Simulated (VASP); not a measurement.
# Ba (Im-3m) in VASP: relaxation of cell and atoms with PBEsol

Aim: the relaxation of cell and atoms of Ba with PBEsol.

All numbers are computed with VASP 6.6.1; they aren't measurements. Logs are shortened: lines on timing, memory, paths and dates and some standing lists are left out, and cuts for length are marked.

## 1. The cell of the first run

Symmetry: Im-3m, No. 229, cubic system. The conventional cell has a = 5.013 Å, b = 5.013 Å, c = 5.013 Å, α = 90.00°, β = 90.00°, γ = 90.00°. Within 5.7 Å of Ba (site symmetry m-3m) lie 14 Ba at 4.34 to 5.01 Å.

## 2. Relaxation of cell and atoms, PBEsol

INCAR reads:

```
  ALGO = Normal
  EDIFF = 1E-7
  EDIFFG = -0.03
  ENCUT = 500
  GGA = PS
  GGA_COMPAT = False
  IBRION = 2
  ISIF = 3
  ISMEAR = -1
  LASPH = True
  LCHARG = False
  LREAL = False
  LWAVE = False
  NELM = 120
  NELMIN = 4
  NSW = 80
  PREC = Accurate
  SIGMA = 0.05
```

KPOINTS reads:

```
k-points
0
Gamma
  6 6 6
```

POSCAR reads:

```
Ba
1.0
   -2.5065000000      2.5065000000      2.5065000000
    2.5065000000     -2.5065000000      2.5065000000
    2.5065000000      2.5065000000     -2.5065000000
Ba
1
Direct
    0.0000000000      0.0000000000      0.0000000000
```

Potentials or basis: VASP PAW PBE potentials, release 64 (Ba_sv).

Started as:

```bash
> cat potpaw_PBE.64/Ba_sv/POTCAR > POTCAR
> mpirun -np 1 vasp_std > vasp.out
```

OUTCAR:

```text
EDIFF = 1E-7
   EDIFFG = -0.03
   ENCUT = 500
   GGA = PS
   IBRION = 2
   ISIF = 3
   ISMEAR = -1
   LASPH = True
   LREAL = False
   NELM = 120
   NELMIN = 4
   NSW = 80
   PREC = Accurate

 ion  position               nearest neighbor table
   1  0.000  0.000  0.000-

  LATTYP: Found a body centered cubic cell.
 ALAT       =     5.0130000000

  Lattice vectors:

 A1 = (  -2.5065000000,   2.5065000000,   2.5065000000)
 A2 = (   2.5065000000,  -2.5065000000,   2.5065000000)
 A3 = (   2.5065000000,   2.5065000000,  -2.5065000000)

Analysis of symmetry for initial positions (statically):
=====================================================================
 Subroutine PRICEL returns:
 Original cell was already a primitive cell.

 Routine SETGRP: Setting up the symmetry group for a
 body centered cubic supercell.

 Subroutine GETGRP returns: Found 48 space group operations
 (whereof 48 operations were pure point group operations)
 out of a pool of 48 trial point group operations.

The static configuration has the point symmetry O_h .

Analysis of symmetry for dynamics (positions and initial velocities):
=====================================================================
 Subroutine PRICEL returns:
 Original cell was already a primitive cell.

 Routine SETGRP: Setting up the symmetry group for a
 body centered cubic supercell.

 Subroutine GETGRP returns: Found 48 space group operations
 (whereof 48 operations were pure point group operations)
 out of a pool of 48 trial point group operations.

The dynamic configuration has the point symmetry O_h .

 Subroutine INISYM returns: Found 48 space group operations
 (whereof 48 operations are pure point group operations),
 and found     1 'primitive' translations

----------------------------------------------------------------------------------------

                                     Primitive cell

  volume of cell :      62.9888

  direct lattice vectors                    reciprocal lattice vectors
    -2.506500000  2.506500000  2.506500000     0.000000000  0.199481348  0.199481348
     2.506500000 -2.506500000  2.506500000     0.199481348  0.000000000  0.199481348
     2.506500000  2.506500000 -2.506500000     0.199481348  0.199481348  0.000000000

  length of vectors
     4.341385349  4.341385349  4.341385349     0.282109228  0.282109228  0.282109228

  position of ions in fractional coordinates (direct lattice)
     0.000000000  0.000000000  0.000000000

  ion indices of the primitive-cell ions
   primitive index   ion index
                 1           1

----------------------------------------------------------------------------------------

 KPOINTS: k-points

Automatic generation of k-mesh.
 Grid dimensions read from file:
 generate k-points for:    6    6    6

 Generating k-lattice:

  Cartesian coordinates                     Fractional coordinates (reciprocal lattice)
     0.000000000  0.033246891  0.033246891     0.166666667  0.000000000  0.000000000
     0.033246891  0.000000000  0.033246891     0.000000000  0.166666667  0.000000000
     0.033246891  0.033246891  0.000000000     0.000000000  0.000000000  0.166666667

  Length of vectors
     0.047018205  0.047018205  0.047018205

  Shift w.r.t. Gamma in fractional coordinates (k-lattice)
     0.000000000  0.000000000  0.000000000

 Subroutine IBZKPT returns following result:
 ===========================================

 Found     16 irreducible k-points:

 Following reciprocal coordinates:
            Coordinates               Weight
  0.000000  0.000000  0.000000      1.000000
  0.166667  0.000000  0.000000     12.000000
  0.333333  0.000000  0.000000     12.000000
  0.500000  0.000000  0.000000      6.000000
  0.166667  0.166667  0.000000     24.000000
  0.333333  0.166667 -0.000000     48.000000
[... 8 lines left out ...]
  0.500000  0.500000  0.333333     12.000000
  0.500000  0.500000  0.500000      1.000000
   k-points           NKPTS =     16   k-points in BZ     NKDIM =     16   number of bands    NBANDS=      9
   number of dos      NEDOS =    301   number of ions     NIONS =      1
   total plane-waves  NPLWV =  32768
   dimension x,y,z NGX =    32 NGY =   32 NGZ =   32
   dimension x,y,z NGXF=    64 NGYF=   64 NGZF=   64
   ions per type =               1
   NGX,Y,Z   is equivalent  to a cutoff of  12.25, 12.25, 12.25 a.u.
   NGXF,Y,Z  is equivalent  to a cutoff of  24.51, 24.51, 24.51 a.u.
 SYSTEM =  unknown system
   PREC   = accura    normal or accurate (medium, high low for compatibility)
   ISTART =      0    job   : 0-new  1-cont  2-samecut
   ICHARG =      2    charge: 1-file 2-atom 10-const
   ISPIN  =      1    spin polarized calculation?
   LNONCOLLINEAR =      F non collinear calculations
   LSORBIT =      F    spin-orbit coupling
   LASPH  =      T    aspherical Exc in radial PAW
   ENCUT  =  500.0 eV  36.75 Ry    6.06 a.u.   7.92  7.92  7.92*2*pi/ulx,y,z
   NELM   =    120;   NELMIN=  4; NELMDL= -5     # of ELM steps
   EDIFF  = 0.1E-06   stopping-criterion for ELM
   LREAL  =      F    real-space projection
   EDIFFG = -.3E-01   stopping-criterion for IOM
   NSW    =     80    number of steps for IOM
   IBRION =      2    ionic relax: 0-MD 1-quasi-New 2-CG
   NFREE  =      1    steps in history (QN), initial steepest desc. (CG)
   ISIF   =      3    stress and relaxation
   ISYM   =      2    0-nonsym 1-usesym 2-fastsym
   POTIM  = 0.5000    time-step for ionic-motion
   TEBEG  =    0.0;   TEEND  =   0.0 temperature during run
   PSTRESS=    0.0 pullay stress
   NELECT =      10.0000    total number of electrons
   NUPDOWN=      -1.0000    fix difference up-down
   EMIN   =  10.00;   EMAX   =-10.00  energy-range for DOS
   EFERMI =   0.00;   METHOD = LEGACY
   ISMEAR =    -1;   SIGMA  =   0.05  broadening in eV -4-tet -1-fermi 0-gaus
   EFERMI_NEDOS =   21; number of points for ismear=-14 and -15
   IALGO  =     38    algorithm
   IMIX   =      4    mixing-type and parameters
     AMIX     =   0.40;   BMIX     =  1.00
     AMIX_MAG =   1.60;   BMIX_MAG =  1.00
  volume/ion in A,a.u.               =      62.99       425.07
  Fermi-wavevector in a.u.,A,eV,Ry     =   0.886449  1.675146 10.691349  0.785792
  Thomas-Fermi vector in A             =   2.007617
   LORBIT       =      0    0 simple, 1 ext, 2 COOP (PROOUT), +10 PAW based schemes
   GGA     = PS    functional components
   LHFCALC =     F    Hartree Fock is set to
   AEXX    =    0.0000 exact exchange contribution
   IVDW    =     0    specifies the selected vdW correction
   LEPSILON=     F    determine dielectric tensor
   LRPA    =     F    only Hartree local field effects (RPA)
 conjugate gradient relaxation of ions
 non-spin polarized calculation
  energy-cutoff  :      500.00
  volume of cell :       62.99
 maximum number of plane-waves:      1638
   NGX = 15   NGY = 15   NGZ = 15

--------------------------------------- Ionic step        1  -------------------------------------------

 number of electron      10.0000000 magnetization

 number of electron       9.9999999 magnetization

 Free energy of the ion-electron system (eV)
  ---------------------------------------------------
  ext. energy  EPLUGINS =         0.00000000
  ---------------------------------------------------
  free energy    TOTEN  =        -2.13791950 eV

  energy without entropy =       -2.12389453  energy(sigma->0) =       -2.13090702

------------------------ aborting loop because EDIFF is reached ----------------------------------------

  FORCE on cell =-STRESS in cart. coord.  units (eV):
  Direction    XX          YY          ZZ          XY          YZ          ZX
  --------------------------------------------------------------------------------------
  -------------------------------------------------------------------------------------
  Total       -0.2001974     -0.2001974     -0.2001974      0.0000000      0.0000000     -0.0000000
  in kB       -5.0922054     -5.0922054     -5.0922054      0.0000000      0.0000000     -0.0000000
  external PRESSURE =      -5.0922054 kB  Pullay stress =       0.0000000 kB

 VOLUME and BASIS-vectors are now :
 -----------------------------------------------------------------------------
  energy-cutoff  :      500.00
  volume of cell :       62.99
      direct lattice vectors                 reciprocal lattice vectors
    -2.506500000  2.506500000  2.506500000     0.000000000  0.199481348  0.199481348
     2.506500000 -2.506500000  2.506500000     0.199481348  0.000000000  0.199481348
     2.506500000  2.506500000 -2.506500000     0.199481348  0.199481348  0.000000000

 POSITION                                       TOTAL-FORCE (eV/Angst)
 -----------------------------------------------------------------------------------
      0.00000      0.00000      0.00000         0.000000      0.000000     -0.000000
 -----------------------------------------------------------------------------------
    total drift:                                0.000000      0.000000     -0.000000

  FREE ENERGIE OF THE ION-ELECTRON SYSTEM (eV)
  ---------------------------------------------------
  free  energy   TOTEN  =        -2.1379194987 eV

  energy  without entropy=       -2.1238945323  energy(sigma->0) =       -2.13090702
[... 15 lines left out ...]
 VOLUME and BASIS-vectors are now :
 -----------------------------------------------------------------------------
  energy-cutoff  :      500.00
  volume of cell :       61.18
      direct lattice vectors                 reciprocal lattice vectors
    -2.482292087  2.482292087  2.482292087     0.000000000  0.201426739  0.201426739
     2.482292087 -2.482292087  2.482292087     0.201426739  0.000000000  0.201426739
     2.482292087  2.482292087 -2.482292087     0.201426739  0.201426739  0.000000000

 POSITION                                       TOTAL-FORCE (eV/Angst)
 -----------------------------------------------------------------------------------
      0.00000      0.00000     -0.00000        -0.000000     -0.000000      0.000000
 -----------------------------------------------------------------------------------
    total drift:                                0.000000      0.000000     -0.000000

  FREE ENERGIE OF THE ION-ELECTRON SYSTEM (eV)
  ---------------------------------------------------
  free  energy   TOTEN  =        -2.1423446479 eV

  energy  without entropy=       -2.1275381698  energy(sigma->0) =       -2.13494141

--------------------------------------- Ionic step        3  -------------------------------------------

 number of electron      10.0000000 magnetization

 Free energy of the ion-electron system (eV)
  ---------------------------------------------------
  ext. energy  EPLUGINS =         0.00000000
  ---------------------------------------------------
  free energy    TOTEN  =        -2.14396175 eV

  energy without entropy =       -2.12850439  energy(sigma->0) =       -2.13623307

 E-fermi :   1.7617     XC(G=0):  -7.7001

 val. band max:        1.7213237421   @ k =  -0.3333   0.3333   0.3333
 cond. band min:       1.8055274371   @ k =   0.3333   0.1667   0.1667
 fundamental gap:      0.0842036949
 Fermi energy:         1.7617172547

 k-point     1 :       0.0000    0.0000    0.0000
  band No.  band energies     occupation
      1     -27.0320      2.00000
      2     -11.9259      2.00000
      3     -11.9259      2.00000
      4     -11.9259      2.00000
      5      -1.0649      2.00000
      6       3.6072      0.00000
      7       3.6072      0.00000
      8       3.6072      0.00000
      9       5.1227      0.00000

 k-point     2 :       0.1667    0.0000    0.0000
  band No.  band energies     occupation
      1     -27.0180      2.00000
      2     -12.0759      2.00000
      3     -11.9717      2.00000
      4     -11.9270      2.00000
      5      -0.5349      2.00000
      6       3.2156      0.00000
      7       3.2898      0.00000
      8       4.1717      0.00000
      9       4.7568      0.00000

 k-point     3 :       0.3333    0.0000    0.0000
  band No.  band energies     occupation
      1     -26.9897      2.00000
      2     -12.3558      2.00000
      3     -12.0611      2.00000
      4     -11.9294      2.00000
      5       0.4966      2.00000
      6       2.6311      0.00000
      7       2.7750      0.00000
      8       5.0575      0.00000
      9       5.3467      0.00000
[... 167 lines left out ...]
 VOLUME and BASIS-vectors are now :
 -----------------------------------------------------------------------------
  energy-cutoff  :      500.00
  volume of cell :       59.41
      direct lattice vectors                 reciprocal lattice vectors
    -2.458072476  2.458072476  2.458072476     0.000000000  0.203411415  0.203411415
     2.458072476 -2.458072476  2.458072476     0.203411415  0.000000000  0.203411415
     2.458072476  2.458072476 -2.458072476     0.203411415  0.203411415  0.000000000

 POSITION                                       TOTAL-FORCE (eV/Angst)
 -----------------------------------------------------------------------------------
      0.00000      0.00000     -0.00000         0.000000      0.000000      0.000000
 -----------------------------------------------------------------------------------
    total drift:                                0.000000      0.000000      0.000000

  FREE ENERGIE OF THE ION-ELECTRON SYSTEM (eV)
  ---------------------------------------------------
  free  energy   TOTEN  =        -2.1439617520 eV

  energy  without entropy=       -2.1285043873  energy(sigma->0) =       -2.13623307

 reached required accuracy - stopping structural energy minimisation
```

Wall time 35 s (1 thread of Intel Xeon (Emerald Rapids), shared host); peak memory 0.18 GiB.

Results:

| Quantity | Value |
| --- | --- |
| Free energy | -2.1440 eV |
| Relaxed volume | 59.41 Å³/atom |
| Relaxed cell | a = 4.258 Å, b = 4.258 Å, c = 4.258 Å, α = 109.47°, β = 109.47°, γ = 109.47° |
| Space group after relaxing (to 0.1 Å) | Im-3m (No. 229) |
| Energy gained by relaxing | 6.0 meV/atom |
| Ionic steps | 3 |
| Pressure after relaxing | 0.0 GPa |
| Band gap on the k mesh | zero (bands 5 and 6 overlap by 0.70 eV) |

The path:
| step | energy change (eV) | largest force (eV/Å) | pressure (GPa) | volume (Å³) |
| --- | --- | --- | --- | --- |
| 1 | 0.0000 | 0.0000 | -0.51 | 62.99 |
| 2 | -0.0044 | 0.0000 | -0.27 | 61.18 |
| 3 | -0.0060 | 0.0000 | -0.01 | 59.41 |

Final structure:
```
CELL_PARAMETERS angstrom
-2.45807 2.45807 2.45807
2.45807 -2.45807 2.45807
2.45807 2.45807 -2.45807
ATOMIC_POSITIONS crystal
Ba 0.00000 0.00000 0.00000
```

Levels at points of the mesh, in eV from the Fermi level:
```
           k point  band 1  band 2  band 3  band 4  band 5  band 6  band 7  band 8  band 9
(0.00, 0.00, 0.00)  -28.79  -13.69  -13.69  -13.69   -2.83    1.85    1.85    1.85    3.36
(0.50, 0.00, 0.00)  -28.74  -14.25  -13.87  -13.69   -0.98    0.63    1.41    3.34    3.96
(0.50, 0.50, 0.50)  -28.70  -14.07  -14.07  -14.07   -0.65   -0.65    4.60    4.60    4.60
```

Caveat: the PAW data sets were made with another functional, which shifts forces and pressure a little; spin-orbit coupling is left out, which moves the levels of the heavy elements.

The gap in the log of VASP goes by the Fermi energy; the results here count the filled bands.